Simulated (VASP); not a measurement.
A run of VASP 6.6.1 is set up as follows.

INCAR

```
  PREC = Accurate
  ENCUT = 520
  EDIFF = 1E-7
  ISMEAR = 0
  SIGMA = 0.1
  LREAL = False
  LASPH = True
  NELM = 100
  ALGO = Normal
  ISIF = 2
  LWAVE = False
  LCHARG = False
  GGA = PE
  NBANDS = 36
```

Contents of KPOINTS:

```
regular mesh
0
Gamma
  4 4 4
```

Contents of POSCAR:

```
Li2SbMo3
1.0
    4.2777428200      0.0000000000      0.0000000000
    0.0000000000      4.2777428200      0.0000000000
    0.0000000000      0.0000000000      5.7082292100
Li Sb Mo
2 1 3
Direct
    0.5000000000      0.5000000000      0.3274108900
    0.5000000000      0.5000000000      0.6725891100
    0.5000000000      0.5000000000      0.0000000000
    0.0000000000      0.5000000000      0.5000000000
    0.5000000000      0.0000000000      0.5000000000
    0.0000000000      0.0000000000      0.0000000000
```

Potentials or basis: VASP PAW PBE potentials, release 64 (Li_sv, Sb, Mo_sv).

The run is started by

```console
$ cat potpaw_PBE.64/Li_sv/POTCAR potpaw_PBE.64/Sb/POTCAR potpaw_PBE.64/Mo_sv/POTCAR > POTCAR
$ mpirun -np 1 vasp_std > vasp.out
```

Problem. What does it give for the band gap on the k mesh?

Solution. Zero (an odd number of electrons rules out a gap without spin polarisation).

Problem. Estimate the largest force.

Solution. 4.291 eV/Å.

Forces on the atoms (eV/Å):
```
Li   0.000  0.000  4.291
Li   0.000  0.000 -4.291
Sb   0.000  0.000  0.000
Mo   0.000  0.000  0.000
Mo   0.000  0.000  0.000
Mo   0.000  0.000  0.000
```

Caveat: the k points lie up to 0.37 Å⁻¹ apart, too coarse for converged energies and pressures of a metal; atoms lie so close that the PAW spheres overlap strongly, which falsifies energies and pressures; spin-orbit coupling is left out, which moves the levels of the heavy elements; forces of over 1 eV/Å act on the atoms, so gaps and moduli don't describe the material at rest.

Timing: the PBE single point behind this (6 atoms in its input) took 1.9 min of wall time on one MPI rank of AMD EPYC 9755. The host was shared with other jobs.
